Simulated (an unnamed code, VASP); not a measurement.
## Two plane-wave programs on CsTl2H3

```
CELL_PARAMETERS angstrom
6.27324 0.00000 0.00000
-3.13662 5.43279 0.00000
0.00000 0.00000 3.80044
ATOMIC_POSITIONS crystal
Cs 0.00000 0.00000 0.00000
Tl 0.33333 0.66667 0.00000
Tl 0.66667 0.33333 0.00000
H 0.50000 0.00000 0.50000
H 0.50000 0.50000 0.50000
H 0.00000 0.50000 0.50000
```

Change from the starting cell: species swapped into the YbCo3B2 type (P6/mmm, No. 191).

Alike in both runs: task relaxation of cell and atoms; functional PBE; k mesh 9 × 9 × 10; occupations gaussian, width 0.1 eV; no spin polarisation.

```csv
,VASP,unnamed code
version,VASP 6.6.1,unnamed code
potentials or method,"VASP PAW PBE potentials, release 64 (Cs_sv, Tl_d, H)","scalar-relativistic, plane waves, PAW"
plane-wave cutoff (eV),600,420
valence electrons in the cell,38,38
```

```csv
,VASP,unnamed code,unnamed code less VASP
"gap on the k mesh at the Fermi level, each at its own relaxed structure (eV)",none,none,-
relaxed volume (Å³/atom),23.40,23.29,-0.104
relaxed length of the cell vector where the two differ most in proportion (Å),6.630,6.619,-0.0111
```

A gap of «none» marks a metal or a gap that the smearing closes.

Neither program's run includes spin-orbit coupling.

Time and hardware:

- unnamed code: 163 s of wall time on 1 thread of an Arm Neoverse N1, started by `dft run input.yaml --threads 1 --pin off --max-ram 2048MiB --backend cpu --events-out ev --progress --plain --runs-dir out`.

Each run was timed once on a shared host, so it is rough. The unnamed code's time covers its whole relaxation, of 5 steps. The unnamed code was a development build.
